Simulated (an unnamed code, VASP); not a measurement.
# NaH: VASP beside the unnamed code

```xyz
2
Lattice="0.0000 2.3975 2.3975 2.3975 0.0000 2.3975 2.3975 2.3975 0.0000" Properties=species:S:1:pos:R:3 pbc="T T T"
Na    0.0000    0.0000    0.0000
H     2.3975    2.3975    2.3975
```

Alike in both runs: task single point; functional HSE06; k mesh 4 × 4 × 4; no spin polarisation.

|  | VASP | unnamed code |
| --- | --- | --- |
| version | VASP 6.6.1 | unnamed code |
| potentials or method | VASP PAW PBE potentials, release 64 (Na_pv, H) | plane waves, PAW |
| plane-wave cutoff (eV) | 520 | 420 |
| occupations | gaussian, width 0.01 eV | fixed |
| valence electrons in the cell | 8 | 10 |

|  | VASP | unnamed code | unnamed code less VASP |
| --- | --- | --- | --- |
| gap on the k mesh at the Fermi level (eV) | 4.85 | 4.85 | +0.003 |
| pressure (GPa) | 0.2 | 0.2 | 0.00 |

VASP's potentials hold 8 valence electrons a cell and the unnamed code's 10, so a difference there can come from the potentials and not from the codes. The unnamed code's warnings: stress exchange threshold loose, stress scf threshold loose.

The k mesh is coarse, so the values compare programs but aren't converged.

How long it took:

- unnamed code: 2.2 s of wall time on 4 threads (processor not recorded), started by `dft run input.yaml --threads 4 --pin off --max-ram 3686MiB --backend cpu --events-out ev --progress --plain --runs-dir out`.

Each run was timed once on a host shared with other jobs, which can slow it. A run may also have computed things that aren't shown. The unnamed code was a development build. These times show the scale of the cost.
